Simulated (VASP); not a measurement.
A run of VASP 6.6.1 is set up as follows.

The input INCAR:

```
ALGO     = Normal         # electronic algorithm
EDIFF    = 1E-6           # SCF threshold, eV
ENCUT    = 520            # plane-wave cutoff, eV
GGA      = PE             # functional
ISIF     = 2              # what is computed and relaxed
ISMEAR   = 0              # smearing method
LASPH    = True           # aspherical terms in the spheres
LCHARG   = True           # write CHGCAR
LELF     = True           # ELF
LREAL    = Auto         
LVHAR    = True         
LWAVE    = False          # write WAVECAR
NBANDS   = 72             # bands
NELM     = 60             # most SCF steps
PREC     = Accurate       # precision mode
SIGMA    = 0.05           # smearing width, eV
```

The input KPOINTS:

```
k-points
0
Gamma
  3 3 3
```

File POSCAR:

```
Al30Ga
1.0
    8.1000000000      0.0000000000      0.0000000000
    0.0000000000      8.1000000000      0.0000000000
    0.0000000000      0.0000000000      8.1000000000
Al Ga
30 1
Direct
    0.5010192593     -0.0001951852      0.0011472840
    0.7501383951      0.2486275309      0.0013132099
    0.7503217284     -0.0005374074      0.2505424691
   -0.0007540741     -0.0012971605      0.0017813580
    0.2487085185      0.2506320988      0.0005292593
    0.4995619753      0.5010738272      0.0005270370
    0.7511864198      0.7508029630      0.0017167901
    0.2497361728     -0.0016169136      0.2506932099
    0.5012074074      0.2486138272      0.2505125926
    0.7514937037      0.5001371605      0.2505092593
    0.5011339506     -0.0002774074      0.4998359259
    0.7500298765      0.2486591358      0.4998401235
    0.7497564198      0.0001962963      0.7505233333
    0.0027508642      0.4995562963     -0.0013575309
    0.2502140741      0.7469082716     -0.0012879012
   -0.0022129630      0.2483608642      0.2505951852
    0.2499088889      0.4998851852      0.2504603704
    0.5014061728      0.7519319753      0.2503586420
   -0.0008919753     -0.0012882716      0.4993387654
    0.2485909877      0.2506632099      0.5006209877
    0.4991996296      0.5011686420      0.5004108642
    0.7511590123      0.7508182716      0.4991543210
    0.2491844444     -0.0016429630      0.7505104938
    0.7511654321      0.5005161728      0.7504890123
   -0.0003091358      0.7500392593      0.2503941975
    0.0027350617      0.4995853086      0.5023420988
    0.2500534568      0.7469113580      0.5023532099
    0.0012891358      0.2511753086      0.7504381481
    0.4985828395      0.7485645679      0.7505292593
    0.0017717284      0.7477555556      0.7505222222
    0.4918497531      0.2578397531      0.7504828395
```

Potentials or basis: VASP PAW PBE potentials, release 64 (Al, Ga_d).

Command:

```bash
$ cat potpaw_PBE.64/Al/POTCAR potpaw_PBE.64/Ga_d/POTCAR > POTCAR
$ mpirun -np 1 vasp_std > vasp.out
```

Q: Predict the largest force.

A: 0.013 eV/Å.

Q: What does it give for the pressure?

A: -1.0 GPa.

Stress tensor (GPa, compression positive):
```
-0.89  0.36  0.00
 0.36 -0.90  0.00
 0.00  0.00 -1.24
```

Run time: the PBE single point behind this (31 atoms in its input) took 9.6 min on one MPI rank of Intel Xeon Platinum 8375C (Ice Lake). The host was shared with other jobs.
